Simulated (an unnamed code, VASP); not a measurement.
**AlGa3N4 in VASP and in the unnamed code**

Contents of POSCAR:

```
AlGa3N4
1.0
    4.4653444522      0.0000000000      0.0000000000
    0.0000000000      4.4653444522      0.0000000000
    0.0000000000      0.0000000000      4.4653444522
Al Ga N
1 3 4
Direct
    0.0000000000      0.0000000000      0.0000000000
    0.4841645636      0.5158354364      0.0000000000
    0.4841645636      0.0158354364      0.5000000000
   -0.0158354364      0.5158354364      0.5000000000
    0.7553510553      0.7553510553      0.2446489447
    0.7553510553      0.2446489447      0.7553510553
    0.2446489447      0.7553510553      0.7553510553
    0.2446489447      0.2446489447      0.2446489447
```

The input INCAR.step1:

```
ALGO = Normal
EDIFF = 1E-4
ENCUT = 520
GGA = PE
ISMEAR = 0
LASPH = True
LCHARG = False
LREAL = False
LWAVE = True
NBANDS = 41
NELM = 60
PREC = Accurate
SIGMA = 0.05
```

Contents of INCAR.step2:

```
ALGO = Normal
EDIFF = 1E-7
ENCUT = 520
ISIF = 2
ISMEAR = 0
ISTART = 1
LASPH = True
LCHARG = False
LMIXTAU = True
LREAL = False
LWAVE = False
METAGGA = R2SCAN
NBANDS = 41
NELM = 60
PREC = Accurate
SIGMA = 0.05
```

Contents of KPOINTS:

```
k-points
0
Gamma
  6 6 6
```

Input for the unnamed code:

```yaml
crystal:
  lattice:
    - [4.4653444522, 0.0, 0.0]
    - [0.0, 4.4653444522, 0.0]
    - [0.0, 0.0, 4.4653444522]
  atoms:
    - { symbol: Al, position: [0.0, 0.0, 0.0] }
    - { symbol: Ga, position: [0.4841645636, 0.5158354364, 0.0] }
    - { symbol: Ga, position: [0.4841645636, 0.0158354364, 0.5] }
    - { symbol: Ga, position: [-0.0158354364, 0.5158354364, 0.5] }
    - { symbol: "N", position: [0.7553510553, 0.7553510553, 0.2446489447] }
    - { symbol: "N", position: [0.7553510553, 0.2446489447, 0.7553510553] }
    - { symbol: "N", position: [0.2446489447, 0.7553510553, 0.7553510553] }
    - { symbol: "N", position: [0.2446489447, 0.2446489447, 0.2446489447] }
basis:
  ecutwfc: 500
kpoints:
  mp_grid: { grid: [6, 6, 6] }
hamiltonian:
  xc: r2scan
scf:
  occupations: { method: gaussian, width: 0.05 }
output:
  forces: true
  stress: true
  eigenvalues: true
```

Change from the starting cell: all Ga atoms moved -0.100 Å, as atom 2 along Cartesian [1 -1 0].

Alike in both runs: task single point; functional r2SCAN; k mesh 6 × 6 × 6; occupations gaussian, width 0.05 eV; no spin polarisation.

```csv
,VASP,unnamed code
version,VASP 6.6.1,unnamed code
potentials or method,"VASP PAW PBE potentials, release 64 (Al, Ga_d, N)","scalar-relativistic, plane waves, PAW"
plane-wave cutoff (eV),520,500
valence electrons in the cell,62,62
```

The unnamed code gave:

```
gap on the k mesh at the Fermi level (eV)                     : 2.61
least direct gap on the mesh (eV)                             : 2.61
pressure (GPa)                                                : 0.9
traceless stress, the component that is largest in VASP (GPa) : 3.36
rms of the force components (eV/Å)                            : 0.707
```

Which values does VASP return?

gap on the k mesh at the Fermi level (eV): 2.62; least direct gap on the mesh (eV): 2.62; pressure (GPa): 1.5; traceless stress, the component that is largest in VASP (GPa): 3.51; rms of the force components (eV/Å): 0.724.

VASP's potentials were made for PBE, not for r2SCAN. Atom by atom the forces differ by 0.037 eV/Å (rms over components).

Cost of the runs:

- unnamed code: 24 s of wall time on 2 threads of an Arm Neoverse V2, started by `dft run input.yaml --threads 2 --pin off --max-ram 5120MiB --backend cpu --events-out ev --progress --plain --runs-dir out`.

Each run was timed once on a shared host, so it is rough. A run may also have computed things that aren't shown. The unnamed code was a development build.
